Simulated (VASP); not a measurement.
# Rb (I4/mmm) in VASP: notebook

The runs below take Rb through single point, with PBEsol.

Program: VASP 6.6.1. These are calculated values, not measurements. Logs are shortened: lines on timing, memory, paths and dates and some standing lists are left out, and cuts for length are marked.

## Step 1: The cell of the first run

The structure is tetragonal, space group I4/mmm (No. 139). Conventional cell: a = 4.993 Å, b = 4.993 Å, c = 7.389 Å, α = 90.00°, β = 90.00°, γ = 90.00°.

## Step 2: Single point, PBEsol (strain -0.030 along x and y, +0.015 along z)

INCAR reads:

```
  PREC = Accurate
  ENCUT = 520
  EDIFF = 1E-7
  ISMEAR = 0
  SIGMA = 0.15
  LREAL = F
  LASPH = T
  NELM = 100
  ALGO = Fast
  ISIF = 2
  LWAVE = F
  LCHARG = T
  GGA = PS
  LELF = T
  LVHAR = T
  NBANDS = 10
```

KPOINTS reads:

```
regular mesh
0
Gamma
  12 12 12
```

POSCAR reads:

```
Rb
1.0
    0.0000000000      3.5306881299      3.6944829400
    3.5306881299      0.0000000000      3.6944829400
    3.5306881299      3.5306881299      0.0000000000
Rb
1
Direct
    0.0000000000      0.0000000000      0.0000000000
```

Potentials or basis: VASP PAW PBE potentials, release 64 (Rb_sv).

Run with:

```sh
$ cat potpaw_PBE.64/Rb_sv/POTCAR > POTCAR
$ mpirun -np 1 vasp_std > vasp.out
```

OUTCAR:

```text
PREC = Accurate
   ENCUT = 520
   EDIFF = 1E-7
   ISMEAR = 0
   LREAL = F
   LASPH = T
   NELM = 100
   ISIF = 2
   GGA = PS

 ion  position               nearest neighbor table
   1  0.000  0.000  0.000-

  LATTYP: Found a body centered tetragonal cell.
 ALAT       =     4.9931470378
 C/A-ratio  =     1.4798214080

  Lattice vectors:

 A1 = (  -3.5306881299,   0.0000000000,   3.6944829400)
 A2 = (   3.5306881299,   0.0000000000,   3.6944829400)
 A3 = (   0.0000000000,   3.5306881299,  -3.6944829400)

Analysis of symmetry for initial positions (statically):
=====================================================================
 Subroutine PRICEL returns:
 Original cell was already a primitive cell.

 Routine SETGRP: Setting up the symmetry group for a
 body centered tetragonal supercell.

 Subroutine GETGRP returns: Found 16 space group operations
 (whereof 16 operations were pure point group operations)
 out of a pool of 16 trial point group operations.

The static configuration has the point symmetry D_4h.

Analysis of symmetry for dynamics (positions and initial velocities):
=====================================================================
 Subroutine PRICEL returns:
 Original cell was already a primitive cell.

 Routine SETGRP: Setting up the symmetry group for a
 body centered tetragonal supercell.

 Subroutine GETGRP returns: Found 16 space group operations
 (whereof 16 operations were pure point group operations)
 out of a pool of 16 trial point group operations.

The dynamic configuration has the point symmetry D_4h.

 Subroutine INISYM returns: Found 16 space group operations
 (whereof 16 operations are pure point group operations),
 and found     1 'primitive' translations

----------------------------------------------------------------------------------------

                                     Primitive cell

  volume of cell :      92.1091

  direct lattice vectors                    reciprocal lattice vectors
     0.000000000  3.530688130  3.694482940    -0.141615453  0.141615453  0.135336936
     3.530688130  0.000000000  3.694482940     0.141615453 -0.141615453  0.135336936
     3.530688130  3.530688130  0.000000000     0.141615453  0.141615453 -0.135336936

  length of vectors
     5.110280116  5.110280116  4.993147038     0.241714624  0.241714624  0.241714624

  position of ions in fractional coordinates (direct lattice)
     0.000000000  0.000000000  0.000000000

  ion indices of the primitive-cell ions
[... 80 lines left out ...]
   ISIF   =      2    stress and relaxation
   ISYM   =      2    0-nonsym 1-usesym 2-fastsym
   POTIM  = 0.5000    time-step for ionic-motion
   TEBEG  =    0.0;   TEEND  =   0.0 temperature during run
   PSTRESS=    0.0 pullay stress
   NELECT =       9.0000    total number of electrons
   NUPDOWN=      -1.0000    fix difference up-down
   EMIN   =  10.00;   EMAX   =-10.00  energy-range for DOS
   EFERMI =   0.00;   METHOD = LEGACY
   ISMEAR =     0;   SIGMA  =   0.15  broadening in eV -4-tet -1-fermi 0-gaus
   EFERMI_NEDOS =   21; number of points for ismear=-14 and -15
   IALGO  =     68    algorithm
   IMIX   =      4    mixing-type and parameters
     AMIX     =   0.40;   BMIX     =  1.00
     AMIX_MAG =   1.60;   BMIX_MAG =  1.00
  volume/ion in A,a.u.               =      92.11       621.58
  Fermi-wavevector in a.u.,A,eV,Ry     =   0.754029  1.424909  7.735730  0.568560
  Thomas-Fermi vector in A             =   1.851604
   LORBIT       =      0    0 simple, 1 ext, 2 COOP (PROOUT), +10 PAW based schemes
   GGA     = PS    functional components
   LHFCALC =     F    Hartree Fock is set to
   AEXX    =    0.0000 exact exchange contribution
   IVDW    =     0    specifies the selected vdW correction
   LEPSILON=     F    determine dielectric tensor
   LRPA    =     F    only Hartree local field effects (RPA)
 non-spin polarized calculation
 RMM-DIIS sequential band-by-band and
 Gauss-broadening in eV      SIGMA  =   0.15
  energy-cutoff  :      520.00
  volume of cell :       92.11
 maximum number of plane-waves:      2517
 NGX is ok and might be reduce to    40

 number of electron       9.0000000 magnetization

 Free energy of the ion-electron system (eV)
  ---------------------------------------------------
  ext. energy  EPLUGINS =         0.00000000
  ---------------------------------------------------
  free energy    TOTEN  =        -1.02761151 eV

  energy without entropy =       -1.01770729  energy(sigma->0) =       -1.02265940

 E-fermi :  -0.0879     XC(G=0):  -5.4902

 val. band max:       -0.0913991000   @ k =   0.5000   0.3333   0.0833
 cond. band min:       0.0130224769   @ k =   0.4167   0.4167   0.0000
 fundamental gap:      0.1044215769
 Fermi energy:        -0.0878801569

 k-point     1 :       0.0000    0.0000    0.0000
  band No.  band energies     occupation
      1     -28.9392      2.00000
      2     -12.9889      2.00000
      3     -12.9880      2.00000
      4     -12.9880      2.00000
      5      -2.0390      2.00000
      6       3.4069      0.00000
      7       3.5662      0.00000
      8       3.5662      0.00000
      9       4.6473      0.00000
     10       5.0038      0.00000
[... 287 lines left out ...]
 k-point    24 :      -0.4167    0.1667    0.0000
  band No.  band energies     occupation
      1     -28.9353      2.00000
      2     -13.0715      2.00000
      3     -13.0191      2.00000
      4     -13.0005      2.00000
      5       0.2766      0.00059
      6       0.7218      0.00000
      7       2.4755      0.00000
      8       3.5970      0.00000
      9       4.7515      0.00000
     10       5.3939      0.00000

 [... further k-points ...]

------------------------ aborting loop because EDIFF is reached ----------------------------------------

  FORCE on cell =-STRESS in cart. coord.  units (eV):
  Direction    XX          YY          ZZ          XY          YZ          ZX
  --------------------------------------------------------------------------------------
  -------------------------------------------------------------------------------------
  Total       -0.0843932     -0.0843932     -0.1079273      0.0000000      0.0000000      0.0000000
  in kB       -1.4679650     -1.4679650     -1.8773245      0.0000000      0.0000000      0.0000000
  external PRESSURE =      -1.6044182 kB  Pullay stress =       0.0000000 kB

 VOLUME and BASIS-vectors are now :
 -----------------------------------------------------------------------------
  energy-cutoff  :      520.00
  volume of cell :       92.11
      direct lattice vectors                 reciprocal lattice vectors
     0.000000000  3.530688130  3.694482940    -0.141615453  0.141615453  0.135336936
     3.530688130  0.000000000  3.694482940     0.141615453 -0.141615453  0.135336936
     3.530688130  3.530688130  0.000000000     0.141615453  0.141615453 -0.135336936

 POSITION                                       TOTAL-FORCE (eV/Angst)
 -----------------------------------------------------------------------------------
      0.00000      0.00000      0.00000         0.000000      0.000000      0.000000
 -----------------------------------------------------------------------------------
    total drift:                               -0.000000     -0.000000     -0.000000

  FREE ENERGIE OF THE ION-ELECTRON SYSTEM (eV)
  ---------------------------------------------------
  free  energy   TOTEN  =        -1.0276115073 eV

  energy  without entropy=       -1.0177072867  energy(sigma->0) =       -1.02265940
```

OSZICAR:

```text
N       E                     dE             d eps       ncg     rms          rms(c)
DAV:   1     0.439241307114E+02    0.43924E+02   -0.32635E+03  3260   0.651E+02
DAV:   2     0.192518403160E+01   -0.41999E+02   -0.41152E+02  3622   0.125E+02
DAV:   3    -0.903160089658E+00   -0.28283E+01   -0.28181E+01  4274   0.329E+01
DAV:   4    -0.102538139491E+01   -0.12222E+00   -0.12188E+00  4664   0.594E+00
DAV:   5    -0.102745816790E+01   -0.20768E-02   -0.20765E-02  4308   0.699E-01    0.108E+00
RMM:   6    -0.102719328053E+01    0.26489E-03   -0.15922E-03  3880   0.255E-01    0.661E-01
RMM:   7    -0.102753418756E+01   -0.34091E-03   -0.36712E-03  4116   0.368E-01    0.490E-02
RMM:   8    -0.102760546371E+01   -0.71276E-04   -0.20778E-04  4993   0.947E-02    0.763E-03
RMM:   9    -0.102760989553E+01   -0.44318E-05   -0.50816E-05  5450   0.334E-02    0.633E-03
RMM:  10    -0.102761110188E+01   -0.12064E-05   -0.87591E-06  5645   0.151E-02    0.391E-03
RMM:  11    -0.102761130257E+01   -0.20069E-06   -0.34515E-06  5638   0.795E-03    0.998E-04
RMM:  12    -0.102761144234E+01   -0.13977E-06   -0.10092E-06  4965   0.437E-03    0.494E-04
RMM:  13    -0.102761150734E+01   -0.64998E-07   -0.39070E-07  4446   0.273E-03
   1 F= -.10276115E+01 E0= -.10226594E+01  d E =-.990422E-02
```

stdout:

```text
POSCAR found type information on POSCAR Rb
 POSCAR found :  1 types and       1 ions
 scaLAPACK will be used
 -----------------------------------------------------------------------------
|                                                                             |
|                                                                             |
|     You enforced a specific xc type in the INCAR file but a different       |
|     I HOPE YOU KNOW WHAT YOU ARE DOING!                                     |
|                                                                             |
 -----------------------------------------------------------------------------

 LDA part: xc-table for (Slater+PW92), standard interpolation
 POSCAR, INCAR and KPOINTS ok, starting setup
 FFT: planning ... GRIDC
 FFT: planning ... GRID_SOFT
 FFT: planning ... GRID
 WAVECAR not read
 entering main loop
WARNING in EDDRMM: call to ZHEGV failed, returncode =   8  4      6
WARNING in EDDRMM: call to ZHEGV failed, returncode =   8  4      9
WARNING in EDDRMM: call to ZHEGV failed, returncode =   8  4      5
WARNING in EDDRMM: call to ZHEGV failed, returncode =   8  4      5
WARNING in EDDRMM: call to ZHEGV failed, returncode =   6  3      6
WARNING in EDDRMM: call to ZHEGV failed, returncode =   6  3      7
```

It took 2.4 min on 1 thread of Intel Xeon Platinum 8488C (Sapphire Rapids), shared host; peak memory 0.33 GiB.

Results:

- Free energy: -1.0276 eV
- Pressure: -0.2 GPa
- Band gap on the k mesh: zero (an odd number of electrons rules out a gap without spin polarisation)

Levels at points of the mesh, in eV from the Fermi level:
```csv
k point,band 1,band 2,band 3,band 4,band 5,band 6,band 7,band 8,band 9,band 10
"(0.00, 0.00, 0.00)",-28.85,-12.90,-12.90,-12.90,-1.95,3.49,3.65,3.65,4.74,5.09
"(0.50, 0.00, 0.00)",-28.85,-12.99,-12.92,-12.91,0.14,0.66,3.26,3.51,5.54,5.66
"(0.50, 0.50, 0.00)",-28.85,-12.98,-12.93,-12.93,0.55,1.21,1.92,4.62,4.62,4.88
"(0.50, 0.00, 0.50)",-28.85,-12.99,-12.94,-12.93,0.69,1.49,1.80,4.33,4.41,4.82
```

Caveat: the cell differs from its parent crystal (strain -0.030 along x and y, +0.015 along z); the PAW data sets were made with another functional, which shifts forces and pressure a little.

## Step 3: Single point, PBEsol (strain -0.015 along x and y, +0.000 along z)

INCAR reads:

```
PREC = Accurate
ENCUT = 520
EDIFF = 1E-6
ISMEAR = 0
SIGMA = 0.15
LREAL = False
LASPH = True
NELM = 60
ALGO = Fast
ISIF = 2
LWAVE = False
LCHARG = False
GGA = PS
NBANDS = 10
```

KPOINTS reads:

```
Automatic mesh
0
Gamma
  12 12 12
```

POSCAR reads:

```
Rb
1.0
    0.0000000000      3.5852864000      3.6398846700
    3.5852864000      0.0000000000      3.6398846700
    3.5852864000      3.5852864000      0.0000000000
Rb
1
Direct
    0.0000000000      0.0000000000      0.0000000000
```

Potentials or basis: VASP PAW PBE potentials, release 64 (Rb_sv).

Run with:

```sh
$ cat potpaw_PBE.64/Rb_sv/POTCAR > POTCAR
$ mpirun -np 1 vasp_std > vasp.out
```

Wall time 2 min (1 thread of Intel Xeon Platinum 8488C (Sapphire Rapids), shared host); peak memory 0.33 GiB.

The run converged. Its results:

```
Free energy            : -1.0263 eV
Pressure               : -0.2 GPa
Band gap on the k mesh : zero (an odd number of electrons rules out a gap without spin polarisation)
```

Levels at points of the mesh, in eV from the Fermi level:
```tsv
k point	band 2	band 3	band 4	band 5	band 6	band 7	band 8	band 9
(0.00, 0.00, 0.00)	-12.91	-12.91	-12.91	-1.93	3.55	3.60	3.60	4.84
(0.50, 0.00, 0.00)	-13.00	-12.92	-12.92	0.15	0.65	3.34	3.42	5.49
(0.50, 0.50, 0.00)	-12.99	-12.94	-12.94	0.62	1.31	1.87	4.46	4.46
(0.50, 0.00, 0.50)	-12.99	-12.94	-12.94	0.67	1.41	1.83	4.36	4.38
```

Caveat: the cell differs from its parent crystal (strain -0.015 along x and y, +0.000 along z); the PAW data sets were made with another functional, which shifts forces and pressure a little.

The gap in the log of VASP goes by the Fermi energy; the results here count the filled bands.